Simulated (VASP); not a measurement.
# Pb (Pm-3m) in VASP: electric field gradients with PBE

Aim: the electric field gradients of Pb with PBE.

Everything below comes from runs of VASP 6.6.1. Logs are shortened: lines on timing, memory, paths and dates and some standing lists are left out, and cuts for length are marked.

### Step 1. The cell of the first run

Symmetry: Pm-3m, No. 221, cubic system. Conventional cell: a = 3.229 Å, b = 3.229 Å, c = 3.229 Å, α = 90.00°, β = 90.00°, γ = 90.00°. Pb (site symmetry m-3m) has 6 Pb at 3.23 Å within 4.2 Å.

This isn't the form of Pb at room conditions, which is fcc.

### Step 2. Electric field gradients, PBE (33.67 Å³/atom)

Input file INCAR:

```
  PREC = Accurate
  ENCUT = 400
  EDIFF = 1E-8
  ISMEAR = -1
  SIGMA = 0.08
  LREAL = F
  LASPH = T
  NELM = 120
  ALGO = Normal
  ISIF = 2
  LWAVE = F
  LCHARG = F
  GGA = PE
  LEFG = T
  NBANDS = 13
  GGA_COMPAT = F
```

Input file KPOINTS:

```
Automatic mesh
0
Gamma
  11 11 11
```

Input file POSCAR:

```
Pb
1.0
    3.2289556060      0.0000000000      0.0000000000
    0.0000000000      3.2289556060      0.0000000000
    0.0000000000      0.0000000000      3.2289556060
Pb
1
Direct
    0.0000000000      0.0000000000      0.0000000000
```

Potentials or basis: VASP PAW PBE potentials, release 64 (Pb_d).

On the command line:

```console
> cat potpaw_PBE.64/Pb_d/POTCAR > POTCAR
> mpirun -np 1 vasp_std > vasp.out
```

OUTCAR:

```text
PREC = Accurate
   ENCUT = 400
   EDIFF = 1E-8
   ISMEAR = -1
   LREAL = F
   LASPH = T
   NELM = 120
   ISIF = 2
   GGA = PE

 ion  position               nearest neighbor table
   1  0.000  0.000  0.000-

  LATTYP: Found a simple cubic cell.
 ALAT       =     3.2289556060

  Lattice vectors:

 A1 = (   3.2289556060,   0.0000000000,   0.0000000000)
 A2 = (   0.0000000000,   3.2289556060,   0.0000000000)
 A3 = (   0.0000000000,   0.0000000000,   3.2289556060)

Analysis of symmetry for initial positions (statically):
=====================================================================
 Subroutine PRICEL returns:
 Original cell was already a primitive cell.

 Routine SETGRP: Setting up the symmetry group for a
 simple cubic supercell.

 Subroutine GETGRP returns: Found 48 space group operations
 (whereof 48 operations were pure point group operations)
 out of a pool of 48 trial point group operations.

The static configuration has the point symmetry O_h .

Analysis of symmetry for dynamics (positions and initial velocities):
=====================================================================
 Subroutine PRICEL returns:
 Original cell was already a primitive cell.

 Routine SETGRP: Setting up the symmetry group for a
 simple cubic supercell.

 Subroutine GETGRP returns: Found 48 space group operations
 (whereof 48 operations were pure point group operations)
 out of a pool of 48 trial point group operations.

The dynamic configuration has the point symmetry O_h .

 Subroutine INISYM returns: Found 48 space group operations
 (whereof 48 operations are pure point group operations),
 and found     1 'primitive' translations

----------------------------------------------------------------------------------------

                                     Primitive cell

  volume of cell :      33.6656

  direct lattice vectors                    reciprocal lattice vectors
     3.228955606  0.000000000  0.000000000     0.309697661  0.000000000  0.000000000
     0.000000000  3.228955606  0.000000000     0.000000000  0.309697661  0.000000000
     0.000000000  0.000000000  3.228955606     0.000000000  0.000000000  0.309697661

  length of vectors
     3.228955606  3.228955606  3.228955606     0.309697661  0.309697661  0.309697661
[... 123 lines left out ...]
  free energy    TOTEN  =        -3.37444745 eV

  energy without entropy =       -3.35894170  energy(sigma->0) =       -3.36669457

 E-fermi :   5.8816     XC(G=0):  -9.5869

 val. band max:        5.8499286297   @ k =   0.4545   0.4545   0.3636
 cond. band min:       5.8828392504   @ k =   0.3636   0.3636   0.2727
 fundamental gap:      0.0329106206
 Fermi energy:         5.8815764170

 k-point     1 :       0.0000    0.0000    0.0000
  band No.  band energies     occupation
      1     -11.2819      2.00000
      2     -11.2819      2.00000
      3     -10.7036      2.00000
      4     -10.7036      2.00000
      5     -10.7036      2.00000
      6      -5.2889      2.00000
      7      10.8631      0.00000
      8      10.8631      0.00000
      9      10.8631      0.00000
     10      13.7624      0.00000
     11      15.2351      0.00000
     12      15.2351      0.00000
     13      23.9224      0.00000
[... 354 lines left out ...]
  band No.  band energies     occupation
      1     -11.2111      2.00000
      2     -11.0093      2.00000
      3     -10.8084      2.00000
      4     -10.8059      2.00000
      5     -10.7210      2.00000
      6      -4.0429      2.00000
      7       5.3359      1.99782
      8      10.5518      0.00000
      9      10.7632      0.00000
     10      16.6155      0.00000
     11      16.9994      0.00000
     12      19.1456      0.00000
     13      19.2422      0.00000

 [... further k-points ...]

------------------------ aborting loop because EDIFF is reached ----------------------------------------

  FORCE on cell =-STRESS in cart. coord.  units (eV):
  Direction    XX          YY          ZZ          XY          YZ          ZX
  --------------------------------------------------------------------------------------
  -------------------------------------------------------------------------------------
  Total        0.1754534      0.1754534      0.1754534      0.0000000      0.0000000      0.0000000
  in kB        8.3499915      8.3499915      8.3499915      0.0000000      0.0000000      0.0000000
  external PRESSURE =       8.3499915 kB  Pullay stress =       0.0000000 kB

 VOLUME and BASIS-vectors are now :
 -----------------------------------------------------------------------------
  energy-cutoff  :      400.00
  volume of cell :       33.67
      direct lattice vectors                 reciprocal lattice vectors
     3.228955606  0.000000000  0.000000000     0.309697661  0.000000000  0.000000000
     0.000000000  3.228955606  0.000000000     0.000000000  0.309697661  0.000000000
     0.000000000  0.000000000  3.228955606     0.000000000  0.000000000  0.309697661

 POSITION                                       TOTAL-FORCE (eV/Angst)
 -----------------------------------------------------------------------------------
      0.00000      0.00000      0.00000         0.000000      0.000000      0.000000
 -----------------------------------------------------------------------------------
    total drift:                                0.000000     -0.000000      0.000000

  FREE ENERGIE OF THE ION-ELECTRON SYSTEM (eV)
  ---------------------------------------------------
  free  energy   TOTEN  =        -3.3744474500 eV

  energy  without entropy=       -3.3589416982  energy(sigma->0) =       -3.36669457

 Electric field gradients (V/A^2)
---------------------------------------------------------------------
 ion       V_xx      V_yy      V_zz      V_xy      V_xz      V_yz
---------------------------------------------------------------------
   1      -0.000    -0.000     0.000    -0.000    -0.000     0.000
---------------------------------------------------------------------

 Electric field gradients after diagonalization (V/A^2)
 (convention: |V_zz| > |V_xx| > |V_yy|)
----------------------------------------------------------------------
 ion       V_xx      V_yy      V_zz     asymmetry (V_yy - V_xx)/ V_zz
----------------------------------------------------------------------
   1      -0.000    -0.000     0.000       0.114
----------------------------------------------------------------------

           NMR quadrupolar parameters

 Cq : quadrupolar parameter    Cq=e*Q*V_zz/h
 eta: asymmetry parameters     (V_yy - V_xx)/ V_zz
 Q  : nuclear electric quadrupole moment in mb (millibarn)
----------------------------------------------------------------------
 ion       Cq(MHz)       eta       Q (mb)
----------------------------------------------------------------------
   1       0.000       0.114       1.000
----------------------------------------------------------------------
```

OSZICAR:

```text
N       E                     dE             d eps       ncg     rms          rms(c)
DAV:   1     0.101942024083E+03    0.10194E+03   -0.62053E+03  1499   0.101E+03
DAV:   2     0.179331324289E+01   -0.10015E+03   -0.97045E+02  1556   0.283E+02
DAV:   3    -0.325700136024E+01   -0.50503E+01   -0.50396E+01  1761   0.713E+01
DAV:   4    -0.337649772904E+01   -0.11950E+00   -0.11948E+00  1754   0.120E+01
DAV:   5    -0.338212877473E+01   -0.56310E-02   -0.56310E-02  1986   0.231E+00    0.659E-01
DAV:   6    -0.337509919334E+01    0.70296E-02   -0.13702E-02  1822   0.206E+00    0.350E-01
DAV:   7    -0.337428970862E+01    0.80948E-03   -0.64496E-03  1846   0.135E+00    0.109E-01
DAV:   8    -0.337445411899E+01   -0.16441E-03   -0.59665E-04  1771   0.351E-01    0.124E-02
DAV:   9    -0.337444901853E+01    0.51005E-05   -0.20640E-05  1836   0.737E-02    0.627E-03
DAV:  10    -0.337444705591E+01    0.19626E-05   -0.25493E-06  1646   0.129E-02    0.883E-04
DAV:  11    -0.337444744865E+01   -0.39274E-06   -0.12116E-07  1811   0.444E-03    0.321E-04
DAV:  12    -0.337444744997E+01   -0.13167E-08   -0.14144E-08  1572   0.162E-03
   1 F= -.33744474E+01 E0= -.33666946E+01  d E =-.155058E-01
```

stdout:

```text
POSCAR found type information on POSCAR Pb
 POSCAR found :  1 types and       1 ions
 scaLAPACK will be used
 LDA part: xc-table for (Slater+PW92), standard interpolation
 POSCAR, INCAR and KPOINTS ok, starting setup
 FFT: planning ... GRIDC
 FFT: planning ... GRID_SOFT
 FFT: planning ... GRID
 WAVECAR not read
 entering main loop
ion   1
```

It took 9 s on 1 thread of Intel Xeon 8481C, shared host; peak memory 0.14 GiB.

What came out:

| Item | Value |
| --- | --- |
| Free energy | -3.3744 eV |
| Pressure | 0.8 GPa |
| Band gap on the k mesh | zero (bands 7 and 8 overlap by 6.60 eV) |
| Largest electric field gradient by atom | under 0.05 V/Å² on every atom |

Levels at points of the mesh, in eV from the Fermi level:
| k point | band 3 | band 4 | band 5 | band 6 | band 7 | band 8 | band 9 | band 10 | band 11 | band 12 |
| --- | --- | --- | --- | --- | --- | --- | --- | --- | --- | --- |
| (0.00, 0.00, 0.00) | -16.59 | -16.59 | -16.59 | -11.17 | 4.98 | 4.98 | 4.98 | 7.88 | 9.35 | 9.35 |

Caveat: spin-orbit coupling is left out, which moves the levels of the heavy elements.

The gap in the log of VASP goes by the Fermi energy; the results here count the filled bands.